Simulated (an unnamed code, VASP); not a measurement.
**One calculation of LiCoCl3, two programs**

```xyz
5
Lattice="4.4204 0.0000 0.0000 0.0000 4.4204 0.0000 0.0000 0.0000 6.1340" Properties=species:S:1:pos:R:3 pbc="T T T"
Li    2.2102    2.2102    3.4566
Co    0.0000    0.0000    1.3084
Cl    2.2102    2.2102    5.7021
Cl    0.0000    2.2102    2.3112
Cl    2.2102    0.0000    2.3112
```

Alike in both runs: functional PBE; k mesh 8 × 8 × 6; occupations gaussian, width 0.01 eV; collinear spin.

The unnamed code relaxed the structure, and its values are those at the end. VASP's run is a single point on that final structure, the one shown.

|  | VASP | unnamed code |
| --- | --- | --- |
| version | VASP 6.6.1 | unnamed code |
| potentials or method | VASP PAW PBE potentials, release 64 (Li_sv, Co, Cl) | scalar-relativistic, plane waves, PAW |
| plane-wave cutoff (eV) | 750 | 420 |
| valence electrons in the cell | 33 | 41 |

|  | VASP | unnamed code | unnamed code less VASP |
| --- | --- | --- | --- |
| gap on the k mesh at the Fermi level (eV) | 0.24 | 0.28 | +0.042 |
| least direct gap on the mesh (eV) | 0.32 | 0.36 | +0.043 |
| pressure (GPa) | 0.0 | 0.0 | +0.04 |
| net moment per atom (μB) | 0.60 | 0.60 | 0.000 |
| size of the moment on the site where the two differ most (μB) | 2.52 | 2.50 | -0.021 |

Site moments also hang on the region over which each program counts them. VASP's potentials hold 33 valence electrons a cell and the unnamed code's 41, so a difference there can come from the potentials and not from the codes.

Run times:

|  | unnamed code | VASP |
| --- | --- | --- |
| wall time | 283 s | not given |
| run on | 1 thread | 1 core |
| processor | virtual AMD Turin (Zen 5) | Intel Xeon 6975P-C (Granite Rapids) |
| launch command | `dft run input.yaml --threads 1 --pin off --max-ram 2560MiB --backend cpu --events-out ev --progress --plain --runs-dir out` | `mpirun -np 1 vasp_std > vasp.out` |

Each time is that of a single run on a host shared with other jobs, which can slow it. The unnamed code's time covers its whole relaxation, of 5 steps. The unnamed code was a development build.
